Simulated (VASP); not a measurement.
# PrScO: relaxation of cell and atoms with PBE

PrScO:

```xyz
6
Lattice="-2.8749 3.7695 2.8298 2.8749 -3.7695 2.8298 2.8749 3.7695 -2.8298" Properties=species:S:1:pos:R:3 pbc="T T T"
Pr    0.0000    3.7695    0.0000
Pr    0.0000    0.0000    0.0000
Sc    2.8749    1.8848    0.0160
Sc    0.0000    1.8848    2.8139
O     1.4374    1.8848   -1.4149
O     1.4374   -1.8848    1.4149
```

The cell was generated, and may not be a known phase.

| Quantity | Value |
| --- | --- |
| Program | VASP 6.6.1 |
| Task | relaxation of cell and atoms |
| Functional | PBE |
| Potentials or basis | VASP PAW PBE potentials, release 64 (Pr_3, Sc_sv, O), 4f in core |
| Cutoff | 600 eV |
| k mesh | 8 × 8 × 8 |
| Occupations | gaussian, width 0.1 eV |
| Spin | no spin polarisation |
| Dipole correction | no |
| Further INCAR settings | ALGO = Normal; EDIFF = 1e-07; IBRION = 2; EDIFFG = -0.01; NSW = 100; ISIF = 3 |

```yaml
Relaxed_volume: 20.55 Å³/atom
Relaxed_cell: a = 5.536 Å, b = 5.536 Å, c = 5.536 Å, α = 117.57°, β = 93.48°, γ = 118.45°
Space_group_after_relaxing_to_0.1_Å: Imma (No. 74)
Energy_gained_by_relaxing: 0.3 meV/atom
Ionic_steps: 6
Pressure_after_relaxing: 0.0 GPa
Largest_force_after_relaxing: 0.009 eV/Å
Band_gap_on_the_k_mesh: zero (bands 28 and 29 overlap by 0.40 eV)
```

Forces in eV/Å, atoms in the order of the input:
```
Pr   0.000  0.000  0.000
Pr   0.000  0.000  0.000
Sc   0.000  0.000  0.009
Sc   0.000  0.000 -0.009
O    0.000  0.000  0.000
O    0.000  0.000  0.000
```

The path:
```csv
step,energy change (eV),largest force (eV/Å),pressure (GPa),volume (Å³)
1,0.0000,0.0311,0.29,122.66
2,-0.0012,0.0299,-0.12,123.32
3,-0.0012,0.0338,-0.15,123.36
4,-0.0017,0.0191,0.02,123.31
5,-0.0017,0.0119,0.00,123.32
6,-0.0017,0.0090,0.00,123.31
```

Final structure:
```
Pr Sc O
1.0
    -2.86878    3.79355    2.83261
     2.86878   -3.79355    2.83261
     2.86878    3.79355   -2.83261
Pr Sc O
2 2 2
Direct
  0.50000 0.00000 0.50000
  0.00000 0.00000 0.00000
  0.25304 0.50304 0.75000
  0.74696 0.49696 0.25000
  0.00000 0.00000 0.50000
  0.00000 0.50000 0.00000
```

Levels at points of the mesh, in eV from the Fermi level:
```csv
k point,band 25,band 26,band 27,band 28,band 29,band 30,band 31,band 32
"(0.00, 0.00, 0.00)",-3.42,-1.58,-1.50,-0.98,0.80,1.24,1.31,1.60
"(0.50, 0.00, 0.00)",-1.34,-1.16,-0.33,-0.17,-0.08,0.09,0.29,1.49
"(0.00, 0.50, 0.00)",-2.02,-0.93,-0.26,-0.24,-0.18,0.72,1.20,1.43
"(0.50, 0.50, 0.00)",-1.37,-1.37,-0.51,-0.51,0.20,0.20,1.10,1.10
"(0.50, 0.50, 0.50)",-1.89,-1.15,-0.12,0.05,0.21,0.63,1.24,1.27
```

It took 40 min on 1 thread of Intel(R) Xeon(R) Platinum 8259CL CPU @ 2.50GHz (Skylake/Cascade Lake), with other jobs on the host, peak memory 0.65 GiB.

Caveat: spin-orbit coupling is left out, which moves the levels of the heavy elements; the 4f electrons are frozen in the core, so they carry no moment and show no levels; the run has no spin polarisation. With open d or f shells a metallic result of PBE can be an artefact of self-interaction; +U or a hybrid may open a gap.
